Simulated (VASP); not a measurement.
# Ta4Br (Im-3m) in VASP: a series of runs

The runs below take Ta4Br through single point, relaxation of cell and atoms, with PBE.

All numbers are computed with VASP 6.6.1; they aren't measurements. Logs are shortened: lines on timing, memory, paths and dates and some standing lists are left out, and cuts for length are marked.

## (1) The cell of the first run

Symmetry: Im-3m, No. 229, cubic system. The conventional cell has a = 5.925 Å, b = 5.925 Å, c = 5.925 Å, α = 90.00°, β = 90.00°, γ = 90.00°. Ta (site symmetry -3m) has 2 Br at 2.57 Å and 6 Ta at 2.96 Å within 3.4 Å. Br (site symmetry m-3m) has 8 Ta at 2.57 Å within 3.4 Å.

The cell was generated, and may not be a known phase.

## (2) Single point, PBE

INCAR

```
SYSTEM = Ta4Br
PREC = Accurate ; ENCUT = 520
EDIFF = 1E-6 ; ISMEAR = 0
SIGMA = 0.1 ; LREAL = .False.
LASPH = .True. ; NELM = 100
ALGO = Normal ; ISIF = 2
LWAVE = .False. ; LCHARG = .False.
GGA = PE ; NBANDS = 34
```

KPOINTS

```
Automatic mesh
0
Gamma
  4 4 4
  0 0 0
```

POSCAR

```
Ta4Br
1.0
   -2.9627005200      2.9627005200      2.9627005200
    2.9627005200     -2.9627005200      2.9627005200
    2.9627005200      2.9627005200     -2.9627005200
Ta Br
4 1
Direct
    0.0000000000      0.0000000000      0.5000000000
    0.5000000000      0.0000000000      0.0000000000
    0.5000000000      0.5000000000      0.5000000000
    0.0000000000      0.5000000000      0.0000000000
    0.0000000000      0.0000000000      0.0000000000
```

Potentials or basis: VASP PAW PBE potentials, release 64 (Ta_pv, Br).

Launch:

```
cat potpaw_PBE.64/Ta_pv/POTCAR potpaw_PBE.64/Br/POTCAR > POTCAR
mpirun -np 1 vasp_std > vasp.out
```

OUTCAR:

```text
SYSTEM = Ta4Br
   PREC = Accurate
   ENCUT = 520
   EDIFF = 1E-6
   ISMEAR = 0
   LREAL = .False.
   LASPH = .True.
   NELM = 100
   ISIF = 2
   GGA = PE

 ion  position               nearest neighbor table
   1  0.000  0.000  0.500-   5 2.57   5 2.57   4 2.96   2 2.96   3 2.96   4 2.96   2 2.96   3 2.96

   2  0.500  0.000  0.000-   5 2.57   5 2.57   4 2.96   1 2.96   3 2.96   3 2.96   1 2.96   4 2.96

   3  0.500  0.500  0.500-   5 2.57   5 2.57   4 2.96   1 2.96   2 2.96   4 2.96   1 2.96   2 2.96

   4  0.000  0.500  0.000-   5 2.57   5 2.57   3 2.96   1 2.96   2 2.96   1 2.96   3 2.96   2 2.96

   5  0.000  0.000  0.000-   1 2.57   2 2.57   3 2.57   4 2.57   1 2.57   4 2.57   2 2.57   3 2.57

  LATTYP: Found a body centered cubic cell.
 ALAT       =     5.9254010400

  Lattice vectors:

 A1 = (  -2.9627005200,   2.9627005200,   2.9627005200)
 A2 = (   2.9627005200,  -2.9627005200,   2.9627005200)
 A3 = (   2.9627005200,   2.9627005200,  -2.9627005200)

Analysis of symmetry for initial positions (statically):
=====================================================================
 Subroutine PRICEL returns:
 Original cell was already a primitive cell.

 Routine SETGRP: Setting up the symmetry group for a
 body centered cubic supercell.

 Subroutine GETGRP returns: Found 48 space group operations
 (whereof 48 operations were pure point group operations)
 out of a pool of 48 trial point group operations.

The static configuration has the point symmetry O_h .

Analysis of symmetry for dynamics (positions and initial velocities):
=====================================================================
 Subroutine PRICEL returns:
 Original cell was already a primitive cell.

 Routine SETGRP: Setting up the symmetry group for a
 body centered cubic supercell.

 Subroutine GETGRP returns: Found 48 space group operations
 (whereof 48 operations were pure point group operations)
 out of a pool of 48 trial point group operations.

The dynamic configuration has the point symmetry O_h .

 Subroutine INISYM returns: Found 48 space group operations
 (whereof 48 operations are pure point group operations),
 and found     1 'primitive' translations

----------------------------------------------------------------------------------------

                                     Primitive cell

[... 78 lines left out ...]
   NELM   =    100;   NELMIN=  2; NELMDL= -5     # of ELM steps
   EDIFF  = 0.1E-05   stopping-criterion for ELM
   LREAL  =      F    real-space projection
   EDIFFG = 0.1E-04   stopping-criterion for IOM
   NSW    =      0    number of steps for IOM
   IBRION =     -1    ionic relax: 0-MD 1-quasi-New 2-CG
   NFREE  =      0    steps in history (QN), initial steepest desc. (CG)
   ISIF   =      2    stress and relaxation
   ISYM   =      2    0-nonsym 1-usesym 2-fastsym
   POTIM  = 0.5000    time-step for ionic-motion
   TEBEG  =    0.0;   TEEND  =   0.0 temperature during run
   PSTRESS=    0.0 pullay stress
   NELECT =      51.0000    total number of electrons
   NUPDOWN=      -1.0000    fix difference up-down
   EMIN   =  10.00;   EMAX   =-10.00  energy-range for DOS
   EFERMI =   0.00;   METHOD = LEGACY
   ISMEAR =     0;   SIGMA  =   0.10  broadening in eV -4-tet -1-fermi 0-gaus
   EFERMI_NEDOS =   21; number of points for ismear=-14 and -15
   IALGO  =     38    algorithm
   IMIX   =      4    mixing-type and parameters
     AMIX     =   0.40;   BMIX     =  1.00
     AMIX_MAG =   1.60;   BMIX_MAG =  1.00
  volume/ion in A,a.u.               =      20.80       140.39
  Fermi-wavevector in a.u.,A,eV,Ry     =   1.290894  2.439435 22.672837  1.666406
  Thomas-Fermi vector in A             =   2.422697
   LORBIT       =      0    0 simple, 1 ext, 2 COOP (PROOUT), +10 PAW based schemes
   GGA     = PE    functional components
   LHFCALC =     F    Hartree Fock is set to
   AEXX    =    0.0000 exact exchange contribution
   IVDW    =     0    specifies the selected vdW correction
   LEPSILON=     F    determine dielectric tensor
   LRPA    =     F    only Hartree local field effects (RPA)
 non-spin polarized calculation
 Gauss-broadening in eV      SIGMA  =   0.10
  energy-cutoff  :      520.00
  volume of cell :      104.02
 maximum number of plane-waves:      2816
 NGX is ok and might be reduce to    40

 number of electron      51.0000001 magnetization

 Free energy of the ion-electron system (eV)
  ---------------------------------------------------
  ext. energy  EPLUGINS =         0.00000000
  ---------------------------------------------------
  free energy    TOTEN  =       -41.56547467 eV

  energy without entropy =      -41.55185306  energy(sigma->0) =      -41.55866387

 E-fermi :   5.3914     XC(G=0): -11.4744

 val. band max:        5.3897152076   @ k =   0.5000   0.5000   0.5000
 cond. band min:       5.4682691185   @ k =   0.5000   0.0000   0.0000
 fundamental gap:      0.0785539109
 Fermi energy:         5.3913529896

 k-point     1 :       0.0000    0.0000    0.0000
  band No.  band energies     occupation
      1     -29.6679      2.00000
      2     -29.6679      2.00000
      3     -29.6679      2.00000
      4     -29.3623      2.00000
      5     -29.3623      2.00000
      6     -29.3623      2.00000
[... 285 lines left out ...]
     33       9.9162      0.00000
     34       9.9162      0.00000

------------------------ aborting loop because EDIFF is reached ----------------------------------------

  FORCE on cell =-STRESS in cart. coord.  units (eV):
  Direction    XX          YY          ZZ          XY          YZ          ZX
  --------------------------------------------------------------------------------------
  -------------------------------------------------------------------------------------
  Total       -0.1139676     -0.1139676     -0.1139676     -0.0000000     -0.0000000      0.0000000
  in kB       -1.7553702     -1.7553702     -1.7553702     -0.0000000     -0.0000000      0.0000000
  external PRESSURE =      -1.7553702 kB  Pullay stress =       0.0000000 kB

 VOLUME and BASIS-vectors are now :
 -----------------------------------------------------------------------------
  energy-cutoff  :      520.00
  volume of cell :      104.02
      direct lattice vectors                 reciprocal lattice vectors
    -2.962700520  2.962700520  2.962700520     0.000000000  0.168764948  0.168764948
     2.962700520 -2.962700520  2.962700520     0.168764948  0.000000000  0.168764948
     2.962700520  2.962700520 -2.962700520     0.168764948  0.168764948  0.000000000

 POSITION                                       TOTAL-FORCE (eV/Angst)
 -----------------------------------------------------------------------------------
      1.48135      1.48135     -1.48135         0.000000      0.000000      0.000000
     -1.48135      1.48135      1.48135         0.000000     -0.000000     -0.000000
      1.48135      1.48135      1.48135        -0.000000      0.000000      0.000000
      1.48135     -1.48135      1.48135        -0.000000      0.000000     -0.000000
      0.00000      0.00000      0.00000        -0.000000     -0.000000      0.000000
 -----------------------------------------------------------------------------------
    total drift:                                0.000000     -0.000000      0.000000

  FREE ENERGIE OF THE ION-ELECTRON SYSTEM (eV)
  ---------------------------------------------------
  free  energy   TOTEN  =       -41.5654746712 eV

  energy  without entropy=      -41.5518530640  energy(sigma->0) =      -41.55866387
```

OSZICAR:

```text
N       E                     dE             d eps       ncg     rms          rms(c)
DAV:   1     0.483658276213E+03    0.48366E+03   -0.27363E+04   552   0.148E+03
DAV:   2    -0.195670363296E+02   -0.50323E+03   -0.48742E+03   624   0.433E+02
DAV:   3    -0.426053144165E+02   -0.23038E+02   -0.22423E+02   730   0.811E+01
DAV:   4    -0.430734081473E+02   -0.46809E+00   -0.46286E+00   680   0.106E+01
DAV:   5    -0.430852684698E+02   -0.11860E-01   -0.11843E-01   706   0.144E+00    0.235E+01
DAV:   6    -0.418661285903E+02    0.12191E+01   -0.17804E+00   632   0.757E+00    0.119E+01
DAV:   7    -0.415700572280E+02    0.29607E+00   -0.14118E+00   656   0.641E+00    0.141E+00
DAV:   8    -0.415654833969E+02    0.45738E-02   -0.58188E-02   662   0.136E+00    0.336E-01
DAV:   9    -0.415654780740E+02    0.53229E-05   -0.20942E-03   728   0.261E-01    0.164E-01
DAV:  10    -0.415654833691E+02   -0.52951E-05   -0.14386E-04   692   0.630E-02    0.333E-02
DAV:  11    -0.415654765443E+02    0.68248E-05   -0.31217E-05   672   0.233E-02    0.110E-02
DAV:  12    -0.415654754404E+02    0.11039E-05   -0.19634E-06   544   0.841E-03    0.412E-03
DAV:  13    -0.415654746712E+02    0.76923E-06   -0.17547E-06   480   0.686E-03
   1 F= -.41565475E+02 E0= -.41558664E+02  d E =-.136216E-01
```

stdout:

```text
POSCAR found type information on POSCAR TaBr
 POSCAR found :  2 types and       5 ions
 scaLAPACK will be used
 LDA part: xc-table for (Slater+PW92), standard interpolation
 POSCAR, INCAR and KPOINTS ok, starting setup
 FFT: planning ... GRIDC
 FFT: planning ... GRID_SOFT
 FFT: planning ... GRID
 WAVECAR not read
 entering main loop
```

Run time: 14 s. Hardware: 1 thread of Intel Xeon 6975P-C (Granite Rapids), shared host; peak memory 0.24 GiB.

What came out:

```yaml
Free_energy: -41.5655 eV
Pressure: -0.2 GPa
Band_gap_on_the_k_mesh: zero (an odd number of electrons rules out a gap without spin polarisation)
```

Caveat: the k points lie up to 0.37 Å⁻¹ apart, too coarse for converged energies and pressures of a metal; spin-orbit coupling is left out, which moves the levels of the heavy elements.

## (3) Relaxation of cell and atoms, PBE

This run uses another cell than the first one, of 19.41 Å³/atom.

INCAR

```
PREC     = Accurate       # precision mode
ENCUT    = 600            # plane-wave cutoff, eV
EDIFF    = 1E-6           # SCF threshold, eV
ISMEAR   = 0              # smearing method
SIGMA    = 0.1            # smearing width, eV
LREAL    = F              # projectors in reciprocal space
LASPH    = T              # aspherical terms in the spheres
NELM     = 60             # most SCF steps
ALGO     = Normal         # electronic algorithm
ISIF     = 3              # what is computed and relaxed
LWAVE    = F              # write WAVECAR
LCHARG   = F              # write CHGCAR
GGA      = PE             # functional
IBRION   = 2              # ionic algorithm
NSW      = 90             # ionic steps
EDIFFG   = -0.04          # ionic threshold
```

KPOINTS

```
Automatic mesh
0
Gamma
  4 4 4
```

Changes to POSCAR since step 2:

```diff
@@ -2,5 +2,5 @@
 1.0
-   -2.9627005200      2.9627005200      2.9627005200
-    2.9627005200     -2.9627005200      2.9627005200
-    2.9627005200      2.9627005200     -2.9627005200
+   -2.8948226600      2.8948226600      2.8948226600
+    2.8948226600     -2.8948226600      2.8948226600
+    2.8948226600      2.8948226600     -2.8948226600
 Ta Br
```

Potentials or basis: VASP PAW PBE potentials, release 64 (Ta_pv, Br).

Launch:

```
cat potpaw_PBE.64/Ta_pv/POTCAR potpaw_PBE.64/Br/POTCAR > POTCAR
mpirun -np 1 vasp_std > vasp.out
```

OUTCAR:

```text
PREC = Accurate
   ENCUT = 600
   EDIFF = 1E-6
   ISMEAR = 0
   LREAL = F
   LASPH = T
   NELM = 60
   ISIF = 3
   GGA = PE
   IBRION = 2
   NSW = 90
   EDIFFG = -0.04

 ion  position               nearest neighbor table
   1  0.000  0.000  0.500-   5 2.51   5 2.51   4 2.89   2 2.89   3 2.89   4 2.89   2 2.89   3 2.89

   2  0.500  0.000  0.000-   5 2.51   5 2.51   4 2.89   1 2.89   3 2.89   3 2.89   1 2.89   4 2.89

   3  0.500  0.500  0.500-   5 2.51   5 2.51   4 2.89   1 2.89   2 2.89   4 2.89   1 2.89   2 2.89

   4  0.000  0.500  0.000-   5 2.51   5 2.51   3 2.89   1 2.89   2 2.89   1 2.89   3 2.89   2 2.89

   5  0.000  0.000  0.000-   1 2.51   2 2.51   3 2.51   4 2.51   1 2.51   4 2.51   2 2.51   3 2.51

  LATTYP: Found a body centered cubic cell.
 ALAT       =     5.7896453200

  Lattice vectors:

 A1 = (  -2.8948226600,   2.8948226600,   2.8948226600)
 A2 = (   2.8948226600,  -2.8948226600,   2.8948226600)
 A3 = (   2.8948226600,   2.8948226600,  -2.8948226600)

Analysis of symmetry for initial positions (statically):
=====================================================================
 Subroutine PRICEL returns:
 Original cell was already a primitive cell.

 Routine SETGRP: Setting up the symmetry group for a
 body centered cubic supercell.

 Subroutine GETGRP returns: Found 48 space group operations
 (whereof 48 operations were pure point group operations)
 out of a pool of 48 trial point group operations.

The static configuration has the point symmetry O_h .

Analysis of symmetry for dynamics (positions and initial velocities):
=====================================================================
 Subroutine PRICEL returns:
 Original cell was already a primitive cell.

 Routine SETGRP: Setting up the symmetry group for a
 body centered cubic supercell.

 Subroutine GETGRP returns: Found 48 space group operations
 (whereof 48 operations were pure point group operations)
 out of a pool of 48 trial point group operations.

The dynamic configuration has the point symmetry O_h .
[... 111 lines left out ...]
  Thomas-Fermi vector in A             =   2.450936
   LORBIT       =      0    0 simple, 1 ext, 2 COOP (PROOUT), +10 PAW based schemes
   GGA     = PE    functional components
   LHFCALC =     F    Hartree Fock is set to
   AEXX    =    0.0000 exact exchange contribution
   IVDW    =     0    specifies the selected vdW correction
   LEPSILON=     F    determine dielectric tensor
   LRPA    =     F    only Hartree local field effects (RPA)
 conjugate gradient relaxation of ions
 non-spin polarized calculation
 Gauss-broadening in eV      SIGMA  =   0.10
  energy-cutoff  :      600.00
  volume of cell :       97.03
 maximum number of plane-waves:      3300
   NGX = 19   NGY = 19   NGZ = 19

--------------------------------------- Ionic step        1  -------------------------------------------

 number of electron      50.9999999 magnetization

 Free energy of the ion-electron system (eV)
  ---------------------------------------------------
  ext. energy  EPLUGINS =         0.00000000
  ---------------------------------------------------
  free energy    TOTEN  =       -41.33553231 eV

  energy without entropy =      -41.32508804  energy(sigma->0) =      -41.33031017

------------------------ aborting loop because EDIFF is reached ----------------------------------------

  FORCE on cell =-STRESS in cart. coord.  units (eV):
  Direction    XX          YY          ZZ          XY          YZ          ZX
  --------------------------------------------------------------------------------------
  -------------------------------------------------------------------------------------
  Total        6.9319860      6.9319860      6.9319860      0.0000000      0.0000000     -0.0000000
  in kB      114.4570050    114.4570050    114.4570050      0.0000000      0.0000000     -0.0000000
  external PRESSURE =     114.4570050 kB  Pullay stress =       0.0000000 kB
[... 26 lines left out ...]
--------------------------------------- Ionic step        2  -------------------------------------------

 number of electron      51.0000001 magnetization

 E-fermi :   4.4428     XC(G=0): -10.8880

 val. band max:        4.4390642134   @ k =   0.5000   0.5000   0.5000
 cond. band min:       4.4734646748   @ k =   0.5000   0.0000   0.0000
 fundamental gap:      0.0344004614
 Fermi energy:         4.4427924709

 k-point     1 :       0.0000    0.0000    0.0000
  band No.  band energies     occupation
      1     -30.7488      2.00000
      2     -30.7488      2.00000
      3     -30.7488      2.00000
      4     -30.5094      2.00000
      5     -30.5094      2.00000
      6     -30.5094      2.00000
[... 330 lines left out ...]
--------------------------------------- Ionic step        4  -------------------------------------------

 number of electron      51.0000001 magnetization

 Free energy of the ion-electron system (eV)
  ---------------------------------------------------
  ext. energy  EPLUGINS =         0.00000000
  ---------------------------------------------------
  free energy    TOTEN  =       -41.56555201 eV

  energy without entropy =      -41.55199519  energy(sigma->0) =      -41.55877360

 E-fermi :   5.3985     XC(G=0): -11.4787

 val. band max:        5.3968565901   @ k =   0.5000   0.5000   0.5000
 cond. band min:       5.4763621080   @ k =   0.5000   0.0000   0.0000
 fundamental gap:      0.0795055180
 Fermi energy:         5.3985086978

 k-point     1 :       0.0000    0.0000    0.0000
  band No.  band energies     occupation
      1     -29.6595      2.00000
      2     -29.6595      2.00000
      3     -29.6595      2.00000
      4     -29.3533      2.00000
      5     -29.3533      2.00000
      6     -29.3533      2.00000
[... 285 lines left out ...]
  FREE ENERGIE OF THE ION-ELECTRON SYSTEM (eV)
  ---------------------------------------------------
  free  energy   TOTEN  =       -41.5655520110 eV

  energy  without entropy=      -41.5519951851  energy(sigma->0) =      -41.55877360

 reached required accuracy - stopping structural energy minimisation
```

OSZICAR:

```text
N       E                     dE             d eps       ncg     rms          rms(c)
DAV:   1     0.523727061990E+03    0.52373E+03   -0.30324E+04   480   0.189E+03
DAV:   2    -0.129156581805E+02   -0.53664E+03   -0.52649E+03   544   0.511E+02
DAV:   3    -0.417811972335E+02   -0.28866E+02   -0.27909E+02   614   0.947E+01
[... 35 lines left out ...]
DAV:   2    -0.415658001530E+02    0.11330E-02   -0.21559E-03   524   0.328E-01    0.113E-01
DAV:   3    -0.415655398229E+02    0.26033E-03   -0.10949E-03   540   0.215E-01    0.383E-02
DAV:   4    -0.415655463492E+02   -0.65263E-05   -0.23643E-05   556   0.305E-02    0.190E-02
DAV:   5    -0.415655512200E+02   -0.48708E-05   -0.88629E-06   556   0.194E-02    0.618E-03
DAV:   6    -0.415655520110E+02   -0.79098E-06   -0.49923E-07   330   0.479E-03
   4 F= -.41565552E+02 E0= -.41558774E+02  d E =-.230020E+00
```

CONTCAR:

```text
Ta4Br
   1.00000000000000
    -2.9617973626025860    2.9617973626025860    2.9617973626025860
     2.9617973626025860   -2.9617973626025860    2.9617973626025860
     2.9617973626025860    2.9617973626025860   -2.9617973626025860
  Ta              Br
     4     1
Direct
     0.0000000000000000    0.0000000000000000    0.5000000000000000
     0.5000000000000000    0.0000000000000000    0.0000000000000000
     0.5000000000000000    0.5000000000000000    0.5000000000000000
     0.0000000000000000    0.5000000000000000    0.0000000000000000
     0.0000000000000000    0.0000000000000000    0.0000000000000000

  0.00000000E+00  0.00000000E+00  0.00000000E+00
  0.00000000E+00  0.00000000E+00  0.00000000E+00
  0.00000000E+00  0.00000000E+00  0.00000000E+00
  0.00000000E+00  0.00000000E+00  0.00000000E+00
  0.00000000E+00  0.00000000E+00  0.00000000E+00
```

Run time: 40 s. Hardware: 1 thread of Intel Xeon 6975P-C (Granite Rapids), shared host; peak memory 0.26 GiB.

What came out:

```yaml
Free_energy: -41.5656 eV
Relaxed_volume: 20.79 Å³/atom
Relaxed_cell: a = 5.130 Å, b = 5.130 Å, c = 5.130 Å, α = 109.47°, β = 109.47°, γ = 109.47°
Space_group_after_relaxing_to_0.1_Å: Im-3m (No. 229)
Energy_gained_by_relaxing: 46.0 meV/atom
Ionic_steps: 4
Pressure_after_relaxing: 0.0 GPa
Band_gap_on_the_k_mesh: zero (an odd number of electrons rules out a gap without spin polarisation)
```

Step by step:
```tsv
step	energy change (eV)	largest force (eV/Å)	pressure (GPa)	volume (Å³)
1	0.0000	0.0000	11.45	97.03
2	0.4284	0.0000	-13.36	117.84
3	-0.2297	0.0000	-0.34	104.15
4	-0.2300	0.0000	-0.04	103.93
```

Final structure:
```
Ta Br
1.0
    -2.96180    2.96180    2.96180
     2.96180   -2.96180    2.96180
     2.96180    2.96180   -2.96180
Ta Br
4 1
Direct
  0.00000 0.00000 0.50000
  0.50000 0.00000 0.00000
  0.50000 0.50000 0.50000
  0.00000 0.50000 0.00000
  0.00000 0.00000 0.00000
```

Levels at points of the mesh, in eV from the Fermi level:
| k point | band 24 | band 25 | band 26 | band 27 | band 28 | band 29 |
| --- | --- | --- | --- | --- | --- | --- |
| (0.00, 0.00, 0.00) | -2.53 | 0.85 | 0.85 | 0.85 | 1.73 | 2.09 |
| (0.50, 0.00, 0.00) | -0.25 | -0.04 | 0.08 | 0.27 | 0.44 | 0.86 |
| (0.50, 0.50, 0.50) | -1.01 | 0.00 | 0.00 | 0.00 | 1.55 | 1.55 |

Caveat: the k points lie up to 0.38 Å⁻¹ apart in the final cell, too coarse for converged energies and pressures of a metal; spin-orbit coupling is left out, which moves the levels of the heavy elements.

(Continued in part 2 of 2.)

The gap in the log of VASP goes by the Fermi energy; the results here count the filled bands.